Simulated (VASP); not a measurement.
MgO: single point with PBE

The system is MgO.

```
Mg O
1.0
     0.00000    2.09700    2.09700
     2.09700    0.00000    2.09700
     2.09700    2.09700    0.00000
Mg O
1 1
Direct
  0.00000 0.00000 0.00000
  0.50000 0.50000 0.50000
```

```json
{
 "Program": "VASP 6.6.1",
 "Task": "single point",
 "Functional": "PBE",
 "Potentials or basis": "VASP PAW PBE potentials, release 64 (Mg, O)",
 "Cutoff": "600 eV",
 "k mesh": "9 × 9 × 9",
 "Occupations": "gaussian, width 0.01 eV",
 "Spin": "no spin polarisation",
 "Dipole correction": "no",
 "Further INCAR settings": "ALGO = Normal; EDIFF = 1e-06; NBANDS = 11"
}
```

* Pressure: 5.9 GPa
* Band gap on the k mesh: 4.85 eV

Levels at points of the mesh, in eV from the valence-band top:
```csv
k point,band 1,band 2,band 3,band 4,band 5,band 6,band 7,band 8,band 9
"(0.00, 0.00, 0.00)",-17.33,0.00,0.00,0.00,4.85,15.88,15.88,15.88,19.83
```

Run time: 7.8 s on 1 thread of Intel(R) Xeon(R) Processor (Emerald Rapids), with other jobs on the host, peak memory 0.14 GiB.

Caveat: the cell stands under pressure.
